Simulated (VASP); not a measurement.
Wanted: the native input for a VASP 6.6.1 run.

```yaml
Task: relaxation of cell and atoms
Functional: PBE
Potentials_or_basis: VASP PAW PBE potentials, release 64 (Nd_3, Si, I), 4f in core
Cutoff: 500 eV
k_mesh: 4 × 4 × 4
Occupations: gaussian, width 0.15 eV
Spin: no spin polarisation
Dipole_correction: no
Further_INCAR_settings: ALGO = Normal; EDIFF = 1e-07; IBRION = 2; EDIFFG = -0.08; NSW = 36; ISIF = 3
```

The structure of Nd3Si2I lies in POSCAR:

```
Nd3Si2I
1.0
   -2.3433146100      2.3433146100      5.9406247400
    2.3433146100     -2.3433146100      5.9406247400
    2.3433146100      2.3433146100     -5.9406247400
Nd Si I
3 2 1
Direct
    0.7500000000      0.2500000000      0.5000000000
    0.5000000000      0.5000000000      0.0000000000
    0.2500000000      0.7500000000      0.5000000000
    0.6907110200      0.6907110200      0.0000000000
    0.3092889800      0.3092889800      0.0000000000
    0.0000000000      0.0000000000      0.0000000000
```

The cell was generated, and may not be a known phase.

These files were run (other wordings do the same):

INCAR

```
PREC = Accurate
ENCUT = 500
EDIFF = 1E-7
ISMEAR = 0
SIGMA = 0.15
LREAL = False
LASPH = True
NELM = 200
ALGO = Normal
ISIF = 3
LWAVE = False
LCHARG = False
GGA = PE
IBRION = 2
NSW = 36
EDIFFG = -0.08
GGA_COMPAT = False
NELMIN = 4
LMAXMIX = 6
```

KPOINTS

```
Automatic mesh
0
Gamma
  4 4 4
```

Potentials or basis: VASP PAW PBE potentials, release 64 (Nd_3, Si, I), 4f in core.

Command:

```bash
$ cat potpaw_PBE.64/Nd_3/POTCAR potpaw_PBE.64/Si/POTCAR potpaw_PBE.64/I/POTCAR > POTCAR
$ mpirun -np 1 vasp_std > vasp.out
```

It gave:

* Relaxed volume: 38.03 Å³/atom
* Relaxed cell: a = 8.841 Å, b = 8.841 Å, c = 8.841 Å, α = 144.82°, β = 144.82°, γ = 50.60°
* Space group after relaxing (to 0.1 Å): I4/mmm (No. 139)
* Energy gained by relaxing: 1634.0 meV/atom
* Ionic steps: 11
* Pressure after relaxing: 0.2 GPa
* Largest force after relaxing: 0.068 eV/Å
* Band gap on the k mesh: zero (bands 24 and 25 overlap by 0.50 eV)

Caveat: the k points lie up to 0.31 Å⁻¹ apart in the final cell, too coarse for converged energies and pressures of a metal; the volume moved by over 15 % at a fixed basis, so the end points are rough; spin-orbit coupling is left out, which moves the levels of the heavy elements; the 4f electrons are frozen in the core, so they carry no moment and show no levels; the run has no spin polarisation; the relaxation stopped at a loose force limit of 0.08 eV/Å, so its end isn't a converged minimum.

Run time: 16 min on 1 thread of Intel(R) Xeon(R) Platinum 8259CL CPU @ 2.50GHz (Skylake/Cascade Lake), on a shared host, peak memory 0.4 GiB.
